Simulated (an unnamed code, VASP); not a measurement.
## Two plane-wave programs on In3Sb2As

```
In Sb As
1.0
     2.98057    0.00000    0.00000
     0.00000   17.20948    0.00000
     0.00000    0.00000    3.13067
In Sb As
3 2 1
Direct
  0.00000 0.00000 0.00000
  0.00000 0.33333 0.00000
  0.00000 0.66667 0.00000
  0.00000 0.16667 0.75000
  0.00000 0.83333 0.75000
  0.00000 0.50000 0.75000
```

Alike in both runs: task single point; functional PBE; k mesh 6 × 1 × 6; occupations gaussian, width 0.1 eV; no spin polarisation.

```csv
,VASP,unnamed code
version,VASP 6.6.1,unnamed code
potentials or method,"VASP PAW PBE potentials, release 64 (In_d, Sb, As)","scalar-relativistic, plane waves, PAW"
plane-wave cutoff (eV),520,420
valence electrons in the cell,54,84
```

```csv
,VASP,unnamed code,unnamed code less VASP
gap on the k mesh at the Fermi level (eV),none,none,-
pressure (GPa),2.0,2.0,+0.01
"traceless stress, the component that is largest in VASP (GPa)",3.75,3.76,+0.010
rms of the force components (eV/Å),0.229,0.229,+0.0001
```

Atom by atom the forces differ by 0.000 eV/Å (rms over components). A gap of «none» marks a metal or a gap that the smearing closes. VASP's potentials hold 54 valence electrons a cell and the unnamed code's 84, so a difference there can come from the potentials and not from the codes.

The k mesh is coarse, so the values compare programs but aren't converged. Spin-orbit coupling is off throughout.

How long it took:

|  | VASP | unnamed code |
| --- | --- | --- |
| wall time | not given | 15 s |
| run on | 1 core | 1 thread |
| processor | Intel Xeon 6975P-C (Granite Rapids) | Arm Neoverse V1 |
| launch command | `mpirun -np 1 vasp_std > vasp.out` | `dft run input.yaml --threads 1 --pin off --max-ram 2560MiB --backend cpu --events-out ev --progress --plain --runs-dir out` |

Each run was timed once on a shared host, so it is rough. A time includes anything else that the run computed. The unnamed code was a development build.
